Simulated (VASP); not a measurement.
A run of VASP 6.6.1 is set up as follows.

Contents of INCAR:

```
PREC = Accurate ; ENCUT = 520
EDIFF = 1E-6 ; ISMEAR = 1
SIGMA = 0.1 ; LREAL = False
LASPH = True ; NELM = 120
ALGO = Normal ; ISIF = 2
LWAVE = False ; LCHARG = True
LDIPOL = True ; IDIPOL = 3
DIPOL = 0.5 0.5 0.706 ; GGA = PE
LELF = True ; LVHAR = True
LVACPOTAV = True ; NBANDS = 27
GGA_COMPAT = False ; NELMDL = -8
```

Contents of KPOINTS:

```
regular mesh
0
Gamma
  12 12 1
```

POSCAR

```
Si2Ni
1.0
    3.9524619085      0.0000000000      0.0000000000
   -1.9762309542      3.4229324203      0.0000000000
    0.0000000000      0.0000000000     28.5010984100
Si Ni
4 2
Direct
    1.0000000000      0.0000000000      0.6299670769
    0.3333333333      0.6666666667      0.6763355816
    0.6666666667      0.3333333333      0.7356669783
    1.0000000000      0.0000000000      0.7820152547
    0.6666666667      0.3333333333      0.6533383718
    0.3333333333      0.6666666667      0.7586695196
```

Potentials or basis: VASP PAW PBE potentials, release 64 (Si, Ni).

Command:

```bash
$ cat potpaw_PBE.64/Si/POTCAR potpaw_PBE.64/Ni/POTCAR > POTCAR
$ mpirun -np 1 vasp_std > vasp.out
```

Question: What does it give for the largest force?

Answer: 0.019 eV/Å.

Question: Estimate the band gap on the k mesh.

Answer: Zero (bands 18 and 19 overlap by 1.76 eV).

Forces on the atoms (eV/Å):
```
Si   0.000  0.000 -0.006
Si   0.000  0.000 -0.019
Si   0.000  0.000  0.018
Si   0.000  0.000  0.010
Ni   0.000  0.000 -0.009
Ni   0.000  0.000  0.006
```

Spin polarisation is off, so any magnetic state and its effect on volume and gap are missing.

The PBE single point behind this (6 atoms in its input) needed 7.6 min (wall time) on one MPI rank of Intel Xeon 8481C. The host was shared with other jobs, which can slow a run.
